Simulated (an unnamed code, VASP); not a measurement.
# Si: VASP beside the unnamed code

The input INCAR:

```
SYSTEM = Si
ALGO = Normal ; EDIFF = 1E-6
ENCUT = 520 ; GGA = CA
ISIF = 2 ; ISMEAR = 0
LASPH = .True. ; LCHARG = .True.
LELF = .True. ; LREAL = .False.
LVHAR = .True. ; LWAVE = .False.
NBANDS = 26 ; NELM = 60
PREC = Accurate ; SIGMA = 0.15
```

KPOINTS

```
k-points
0
Gamma
  10 10 8
  0 0 0
```

POSCAR

```
Si
1.0
    4.5521371177     -2.4347064048      0.0000000000
    4.5521371177      2.4347064048      0.0000000000
    0.0000000000      0.0000000000      5.3276483681
Si
8
Direct
    0.5000000000      0.5000000000      0.7687707227
    0.5000000000      0.5000000000      0.2277581027
    1.0000000000      0.0000000000      0.2722418973
    0.0000000000      1.0000000000      0.7312292773
    0.7262158274      0.7262158274      0.5046925019
    0.2262158274      0.2262158274     -0.0046925019
    0.2737841726      0.2737841726      0.5046925019
    0.7737841726      0.7737841726     -0.0046925019
```

Input for the unnamed code:

```yaml
crystal:
  lattice:
    - [4.5521371177, -2.4347064048, 0.0]
    - [4.5521371177, 2.4347064048, 0.0]
    - [0.0, 0.0, 5.3276483681]
  atoms:
    - { symbol: Si, position: [0.5, 0.5, 0.7687707227] }
    - { symbol: Si, position: [0.5, 0.5, 0.2277581027] }
    - { symbol: Si, position: [1.0, 0.0, 0.2722418973] }
    - { symbol: Si, position: [0.0, 1.0, 0.7312292773] }
    - { symbol: Si, position: [0.7262158274, 0.7262158274, 0.5046925019] }
    - { symbol: Si, position: [0.2262158274, 0.2262158274, -0.0046925019] }
    - { symbol: Si, position: [0.2737841726, 0.2737841726, 0.5046925019] }
    - { symbol: Si, position: [0.7737841726, 0.7737841726, -0.0046925019] }
basis:
  ecutwfc: 420
kpoints:
  mp_grid: { grid: [10, 10, 8] }
hamiltonian:
  xc: lda
scf:
  occupations: { method: gaussian, width: 0.15 }
output:
  forces: true
  stress: true
  eigenvalues: true
```

Change from the starting cell: mode 14 (231.3 1/cm) frozen in, largest displacement +0.025 Å.

Alike in both runs: task single point; functional LDA; k mesh 10 × 10 × 8; occupations gaussian, width 0.15 eV; no spin polarisation.

|  | VASP | unnamed code |
| --- | --- | --- |
| version | VASP 6.6.1 | unnamed code |
| potentials or method | VASP PAW LDA potentials, release 64 (Si) | scalar-relativistic, plane waves, PAW |
| plane-wave cutoff (eV) | 520 | 420 |
| valence electrons in the cell | 32 | 32 |

The unnamed code gave:

* gap on the k mesh at the Fermi level (eV): none
* pressure (GPa): 0.0
* traceless stress, the component that is largest in VASP (GPa): -0.20
* rms of the force components (eV/Å): 0.061

Question: Estimate VASP's values.

Answer: gap on the k mesh at the Fermi level (eV): none; pressure (GPa): 0.1; traceless stress, the component that is largest in VASP (GPa): -0.21; rms of the force components (eV/Å): 0.061.

LDA's correlation is that of Perdew and Zunger in VASP and of Perdew and Wang (1992) in the unnamed code. Atom by atom the forces differ by 0.001 eV/Å (rms over components). A gap of «none» marks a metal or a gap that the smearing closes.

How long it took:

- unnamed code: 10 s of wall time on 2 threads of a virtual AMD Turin (Zen 5), started by `dft run input.yaml --threads 2 --pin off --max-ram 5120MiB --backend cpu --events-out ev --progress --plain --runs-dir out`.

Each run was timed once on a host shared with other jobs, which can slow it. A time includes anything else that the run computed. The unnamed code was a development build. These times show the scale of the cost.
